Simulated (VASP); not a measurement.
A run of VASP 6.6.1 is set up as follows.

INCAR

```
PREC     = Accurate       # precision mode
ENCUT    = 600            # plane-wave cutoff, eV
EDIFF    = 1E-6           # SCF threshold, eV
ISMEAR   = -1             # smearing method
SIGMA    = 0.01           # smearing width, eV
LREAL    = F              # projectors in reciprocal space
LASPH    = T              # aspherical terms in the spheres
NELM     = 120            # most SCF steps
ALGO     = Normal         # electronic algorithm
ISIF     = 2              # what is computed and relaxed
LWAVE    = F              # write WAVECAR
LCHARG   = F              # write CHGCAR
GGA      = PE             # functional
NBANDS   = 26             # bands
GGA_COMPAT= F
```

KPOINTS

```
regular mesh
0
Gamma
  10 10 5
```

The input POSCAR:

```
GaN
1.0
    3.2186213459      0.0000000000      0.0000000000
   -1.6093106730      2.7874078507      0.0000000000
    0.0000000000      0.0000000000      5.2435339944
Ga N
2 2
Direct
    0.6666666667      0.3333333333      0.4991368701
    0.3333333333      0.6666666667      0.9991368701
    0.6666666667      0.3333333333      0.8758631301
    0.3333333333      0.6666666667      0.3758631300
```

Potentials or basis: VASP PAW PBE potentials, release 64 (Ga_d, N).

Launch:

```console
$ cat potpaw_PBE.64/Ga_d/POTCAR potpaw_PBE.64/N/POTCAR > POTCAR
$ mpirun -np 1 vasp_std > vasp.out
```

Question: What does it give for the pressure?

Answer: -0.1 GPa.

Question: Estimate the band gap on the k mesh.

Answer: 1.71 eV.

The PBE single point behind this (4 atoms in its input) took 2.3 min of wall time on one MPI rank of AMD EPYC 7571. The host was shared with other jobs, which can slow a run.
